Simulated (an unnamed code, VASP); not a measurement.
## One calculation of TiC, two programs

```
Ti C
1.0
     0.00000    2.13034    2.13034
     2.13034    0.00000    2.13034
     2.13034    2.13034    0.00000
Ti C
1 1
Direct
  0.00000 0.00000 0.00000
  0.50000 0.50000 0.50000
```

Alike in both runs: functional LDA; k mesh 14 × 14 × 14; occupations gaussian, width 0.1 eV; no spin polarisation.

The unnamed code relaxed the structure, and its values are those at the end. VASP's run is a single point on that final structure, the one shown.

|  | VASP | unnamed code |
| --- | --- | --- |
| version | VASP 6.6.1 | unnamed code |
| potentials or method | VASP PAW LDA potentials, release 64 (Ti_sv, C), cutoff 520 eV | scalar-relativistic, plane waves, PAW |
| valence electrons in the cell | 16 | 16 |

```csv
,VASP,unnamed code,unnamed code less VASP
gap on the k mesh at the Fermi level (eV),none,none,-
pressure (GPa),0.7,0.0,-0.71
```

LDA's correlation is that of Perdew and Zunger in VASP and of Perdew and Wang (1992) in the unnamed code. A gap of «none» marks a metal or a gap that the smearing closes.

How long it took:

|  | unnamed code | VASP |
| --- | --- | --- |
| wall time | 5.2 s | not given |
| run on | 4 threads | 1 core |
| processor | AMD EPYC 7571 | Intel Xeon Platinum 8259CL (Skylake/Cascade Lake) |
| launch command | `dft run input.yaml --threads 4 --pin off --max-ram 10240MiB --backend cpu --events-out ev --progress --plain --runs-dir out` | `mpirun -np 1 vasp_std > vasp.out` |

Each run was timed once on a shared host, so it is rough. The unnamed code's time covers its whole relaxation, of 3 steps. The unnamed code was a development build. These times show the scale of the cost.
